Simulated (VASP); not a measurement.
Input of a VASP 6.6.1 run:

The input INCAR:

```
PREC = Accurate ; ENCUT = 500
EDIFF = 1E-6 ; ISMEAR = 0
SIGMA = 0.1 ; LREAL = F
LASPH = T ; NELM = 200
ALGO = Normal ; ISIF = 2
LWAVE = F ; LCHARG = T
GGA = PE ; LELF = T
LVHAR = T ; NBANDS = 24
GGA_COMPAT = F ; LMAXMIX = 6
```

The input KPOINTS:

```
regular mesh
0
Gamma
  6 6 2
```

File POSCAR:

```
Er3Se
1.0
    3.5643650912      0.0000000000      0.0000000000
    0.0000000000      3.5643650912      0.0000000000
    0.0000000000      0.0000000000      8.3263305170
Er Se
3 1
Direct
    0.5000000000      0.5000000000      0.7889656635
    0.0000000000      0.0000000000      0.5000000000
    0.5000000000      0.5000000000      0.2110343365
    0.0000000000      0.0000000000      0.0000000000
```

Potentials or basis: VASP PAW PBE potentials, release 64 (Er_3, Se), 4f in core.

Launch:

```console
$ cat potpaw_PBE.64/Er_3/POTCAR potpaw_PBE.64/Se/POTCAR > POTCAR
$ mpirun -np 1 vasp_std > vasp.out
```

Q: Predict the largest force.

A: 0.013 eV/Å.

Q: Predict the pressure.

A: 0.8 GPa.

Q: Estimate the band gap on the k mesh.

A: Zero (an odd number of electrons rules out a gap without spin polarisation).

Forces on the atoms (eV/Å):
```
Er   0.000  0.000  0.013
Er   0.000  0.000  0.000
Er   0.000  0.000 -0.013
Se   0.000  0.000  0.000
```

Caveat: the k points lie up to 0.38 Å⁻¹ apart, too coarse for converged energies and pressures of a metal; spin-orbit coupling is left out, which moves the levels of the heavy elements; the 4f electrons are frozen in the core, so they carry no moment and show no levels; the run has no spin polarisation. With open d or f shells a metallic result of PBE can be an artefact of self-interaction; +U or a hybrid may open a gap.

The PBE single point behind this (4 atoms in its input) took 98 s of wall time on one MPI rank of AMD EPYC 7R43 (Zen 3). The host was shared, so the time is rough.
